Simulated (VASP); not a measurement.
# Pt (Pm-3m) in VASP: single point with PBEsol

Aim: the single point of Pt with PBEsol.

All numbers are computed with VASP 6.6.1; they aren't measurements. Logs are shortened: lines on timing, memory, paths and dates and some standing lists are left out, and cuts for length are marked.

### Step 1. The cell of the first run

The structure is cubic, space group Pm-3m (No. 221). The conventional cell has a = 3.192 Å, b = 3.192 Å, c = 3.192 Å, α = 90.00°, β = 90.00°, γ = 90.00°. Pt (site symmetry m-3m) has 6 Pt at 3.19 Å within 4.2 Å.

This isn't the form of Pt at room conditions, which is fcc.

### Step 2. Single point, PBEsol

INCAR

```
ALGO = Normal ; EDIFF = 1E-6
ENCUT = 500 ; GGA = PS
GGA_COMPAT = False ; ISIF = 2
ISMEAR = -1 ; LASPH = True
LCHARG = False ; LREAL = False
LWAVE = False ; NBANDS = 11
NELM = 120 ; PREC = Accurate
SIGMA = 0.1
```

KPOINTS

```
k-points
0
Gamma
  7 7 7
```

POSCAR

```
Pt
1.0
    3.1920000000      0.0000000000      0.0000000000
    0.0000000000      3.1920000000      0.0000000000
    0.0000000000      0.0000000000      3.1920000000
Pt
1
Direct
    0.0000000000      0.0000000000      0.0000000000
```

Potentials or basis: VASP PAW PBE potentials, release 64 (Pt).

On the command line:

```sh
$ cat potpaw_PBE.64/Pt/POTCAR > POTCAR
$ mpirun -np 1 vasp_std > vasp.out
```

OUTCAR:

```text
EDIFF = 1E-6
   ENCUT = 500
   GGA = PS
   ISIF = 2
   ISMEAR = -1
   LASPH = True
   LREAL = False
   NELM = 120
   PREC = Accurate

 ion  position               nearest neighbor table
   1  0.000  0.000  0.000-

  LATTYP: Found a simple cubic cell.
 ALAT       =     3.1920000000

  Lattice vectors:

 A1 = (   3.1920000000,   0.0000000000,   0.0000000000)
 A2 = (   0.0000000000,   3.1920000000,   0.0000000000)
 A3 = (   0.0000000000,   0.0000000000,   3.1920000000)

Analysis of symmetry for initial positions (statically):
=====================================================================
 Subroutine PRICEL returns:
 Original cell was already a primitive cell.

 Routine SETGRP: Setting up the symmetry group for a
 simple cubic supercell.

 Subroutine GETGRP returns: Found 48 space group operations
 (whereof 48 operations were pure point group operations)
 out of a pool of 48 trial point group operations.

The static configuration has the point symmetry O_h .

Analysis of symmetry for dynamics (positions and initial velocities):
=====================================================================
 Subroutine PRICEL returns:
 Original cell was already a primitive cell.

 Routine SETGRP: Setting up the symmetry group for a
 simple cubic supercell.

 Subroutine GETGRP returns: Found 48 space group operations
 (whereof 48 operations were pure point group operations)
 out of a pool of 48 trial point group operations.

The dynamic configuration has the point symmetry O_h .

 Subroutine INISYM returns: Found 48 space group operations
 (whereof 48 operations are pure point group operations),
 and found     1 'primitive' translations

----------------------------------------------------------------------------------------

                                     Primitive cell

  volume of cell :      32.5229

  direct lattice vectors                    reciprocal lattice vectors
     3.192000000  0.000000000  0.000000000     0.313283208  0.000000000  0.000000000
     0.000000000  3.192000000  0.000000000     0.000000000  0.313283208  0.000000000
     0.000000000  0.000000000  3.192000000     0.000000000  0.000000000  0.313283208

  length of vectors
     3.192000000  3.192000000  3.192000000     0.313283208  0.313283208  0.313283208

  position of ions in fractional coordinates (direct lattice)
     0.000000000  0.000000000  0.000000000
[... 74 lines left out ...]
   NSW    =      0    number of steps for IOM
   IBRION =     -1    ionic relax: 0-MD 1-quasi-New 2-CG
   NFREE  =      0    steps in history (QN), initial steepest desc. (CG)
   ISIF   =      2    stress and relaxation
   ISYM   =      2    0-nonsym 1-usesym 2-fastsym
   POTIM  = 0.5000    time-step for ionic-motion
   TEBEG  =    0.0;   TEEND  =   0.0 temperature during run
   PSTRESS=    0.0 pullay stress
   NELECT =      10.0000    total number of electrons
   NUPDOWN=      -1.0000    fix difference up-down
   EMIN   =  10.00;   EMAX   =-10.00  energy-range for DOS
   EFERMI =   0.00;   METHOD = LEGACY
   ISMEAR =    -1;   SIGMA  =   0.10  broadening in eV -4-tet -1-fermi 0-gaus
   EFERMI_NEDOS =   21; number of points for ismear=-14 and -15
   IALGO  =     38    algorithm
   IMIX   =      4    mixing-type and parameters
     AMIX     =   0.40;   BMIX     =  1.00
     AMIX_MAG =   1.60;   BMIX_MAG =  1.00
  volume/ion in A,a.u.               =      32.52       219.48
  Fermi-wavevector in a.u.,A,eV,Ry     =   1.104957  2.088065 16.611753  1.220929
  Thomas-Fermi vector in A             =   2.241437
   LORBIT       =      0    0 simple, 1 ext, 2 COOP (PROOUT), +10 PAW based schemes
   GGA     = PS    functional components
   LHFCALC =     F    Hartree Fock is set to
   AEXX    =    0.0000 exact exchange contribution
   IVDW    =     0    specifies the selected vdW correction
   LEPSILON=     F    determine dielectric tensor
   LRPA    =     F    only Hartree local field effects (RPA)
 non-spin polarized calculation
  energy-cutoff  :      500.00
  volume of cell :       32.52
 maximum number of plane-waves:       846
 NGX is ok and might be reduce to    24
   NGX = 11   NGY = 11   NGZ = 11

 number of electron      10.0000001 magnetization

 Free energy of the ion-electron system (eV)
  ---------------------------------------------------
  ext. energy  EPLUGINS =         0.00000000
  ---------------------------------------------------
  free energy    TOTEN  =        -4.19528237 eV

  energy without entropy =       -4.12367981  energy(sigma->0) =       -4.15948109

 E-fermi :   1.2916     XC(G=0):  -9.3423

 val. band max:        1.2900602638   @ k =   0.0000   0.0000   0.0000
 cond. band min:       1.3025566190   @ k =   0.1429   0.0000   0.0000
 fundamental gap:      0.0124963552
 Fermi energy:         1.2915796341

 k-point     1 :       0.0000    0.0000    0.0000
  band No.  band energies     occupation
      1      -2.9988      2.00000
      2      -1.0348      2.00000
      3      -1.0348      2.00000
      4       1.2901      1.00762
      5       1.2901      1.00762
      6       1.2901      1.00760
      7      13.1353      0.00000
      8      13.1353      0.00000
      9      13.1353      0.00000
     10      16.1651      0.00000
     11      18.3686      0.00000
[... 253 lines left out ...]
 k-point    20 :       0.4286    0.4286    0.4286
  band No.  band energies     occupation
      1      -0.4761      2.00000
      2      -0.4148      2.00000
      3      -0.4148      2.00000
      4       1.6471      0.05557
      5       1.6471      0.05557
      6       6.1168      0.00000
      7       8.7854      0.00000
      8       8.7854      0.00000
      9      10.4600      0.00000
     10      11.9405      0.00000
     11      15.0866      0.00000

------------------------ aborting loop because EDIFF is reached ----------------------------------------

  FORCE on cell =-STRESS in cart. coord.  units (eV):
  Direction    XX          YY          ZZ          XY          YZ          ZX
  --------------------------------------------------------------------------------------
  -------------------------------------------------------------------------------------
  Total       -4.8536492     -4.8536492     -4.8536492      0.0000000      0.0000000     -0.0000000
  in kB     -239.1059125   -239.1059125   -239.1059125      0.0000000      0.0000000     -0.0000000
  external PRESSURE =    -239.1059125 kB  Pullay stress =       0.0000000 kB

 VOLUME and BASIS-vectors are now :
 -----------------------------------------------------------------------------
  energy-cutoff  :      500.00
  volume of cell :       32.52
      direct lattice vectors                 reciprocal lattice vectors
     3.192000000  0.000000000  0.000000000     0.313283208  0.000000000  0.000000000
     0.000000000  3.192000000  0.000000000     0.000000000  0.313283208  0.000000000
     0.000000000  0.000000000  3.192000000     0.000000000  0.000000000  0.313283208

 POSITION                                       TOTAL-FORCE (eV/Angst)
 -----------------------------------------------------------------------------------
      0.00000      0.00000      0.00000         0.000000      0.000000      0.000000
 -----------------------------------------------------------------------------------
    total drift:                                0.000000      0.000000      0.000000

  FREE ENERGIE OF THE ION-ELECTRON SYSTEM (eV)
  ---------------------------------------------------
  free  energy   TOTEN  =        -4.1952823679 eV

  energy  without entropy=       -4.1236798143  energy(sigma->0) =       -4.15948109
```

OSZICAR:

```text
N       E                     dE             d eps       ncg     rms          rms(c)
DAV:   1     0.377941548130E+02    0.37794E+02   -0.45160E+03   440   0.738E+02
DAV:   2    -0.358214236370E+01   -0.41376E+02   -0.38746E+02   494   0.145E+02
DAV:   3    -0.446806375471E+01   -0.88592E+00   -0.87399E+00   491   0.198E+01
DAV:   4    -0.447229099533E+01   -0.42272E-02   -0.42269E-02   491   0.168E+00
DAV:   5    -0.447235021076E+01   -0.59215E-04   -0.59215E-04   482   0.206E-01    0.332E+00
DAV:   6    -0.419553853215E+01    0.27681E+00   -0.14720E+00   458   0.748E+00    0.179E+00
DAV:   7    -0.419532067403E+01    0.21786E-03   -0.40089E-03   473   0.636E-01    0.103E+00
DAV:   8    -0.419525922792E+01    0.61446E-04   -0.10886E-03   488   0.257E-01    0.220E-02
DAV:   9    -0.419527700427E+01   -0.17776E-04   -0.15831E-05   495   0.286E-02    0.148E-02
DAV:  10    -0.419528229400E+01   -0.52897E-05   -0.32434E-06   470   0.149E-02    0.917E-04
DAV:  11    -0.419528236790E+01   -0.73901E-07   -0.41306E-08   271   0.143E-03
   1 F= -.41952824E+01 E0= -.41594811E+01  d E =-.716026E-01
```

Run time: 2.7 s. Hardware: 1 thread of Intel Xeon 6975P-C (Granite Rapids), shared host; peak memory 0.14 GiB.

Results:

```yaml
Free_energy: -4.1953 eV
Pressure: -23.9 GPa
Band_gap_on_the_k_mesh: zero (bands 5 and 6 overlap by 0.74 eV)
```

Caveat: the cell stands under tension; the PAW data sets were made with another functional, which shifts forces and pressure a little; spin-orbit coupling is left out, which moves the levels of the heavy elements.
